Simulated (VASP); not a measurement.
Here is a VASP 6.6.1 calculation.

INCAR

```
  PREC = Accurate
  ENCUT = 500
  EDIFF = 1E-6
  ISMEAR = 0
  SIGMA = 0.01
  LREAL = F
  LASPH = T
  NELM = 120
  ALGO = Normal
  ISIF = 2
  LWAVE = F
  LCHARG = F
  GGA = PS
  NBANDS = 16
  GGA_COMPAT = F
```

File KPOINTS:

```
regular mesh
0
Gamma
  4 4 4
```

File POSCAR:

```
GaAs
1.0
    0.0223259588      2.8237427850      2.8014168261
    2.8237427850      0.0223259588      2.8014168261
    2.8460687438      2.8460687438      0.0000000000
Ga As
1 1
Direct
    0.0011694892      0.0011694892     -0.0011694892
    0.2488305108      0.2488305108      0.2511694892
```

Potentials or basis: VASP PAW PBE potentials, release 64 (Ga_d, As).

Launch:

```bash
$ cat potpaw_PBE.64/Ga_d/POTCAR potpaw_PBE.64/As/POTCAR > POTCAR
$ mpirun -np 1 vasp_std > vasp.out
```

Q: Predict the band gap on the k mesh.

A: 0.47 eV, direct.

Q: What does it give for the pressure?

A: 1.4 GPa.

Stress tensor (GPa, compression positive):
```
 1.29 -0.83  0.00
-0.83  1.29  0.00
 0.00  0.00  1.76
```

Caveat: the k points lie up to 0.49 Å⁻¹ apart; the PAW data sets were made with another functional, which shifts forces and pressure a little. As with any semilocal functional, this PBEsol gap is likely too small.

Timing: the PBEsol single point behind this (2 atoms in its input) needed 21 s (wall time) on one MPI rank of Intel Xeon 6975P-C. The host was shared with other jobs, which can slow a run.
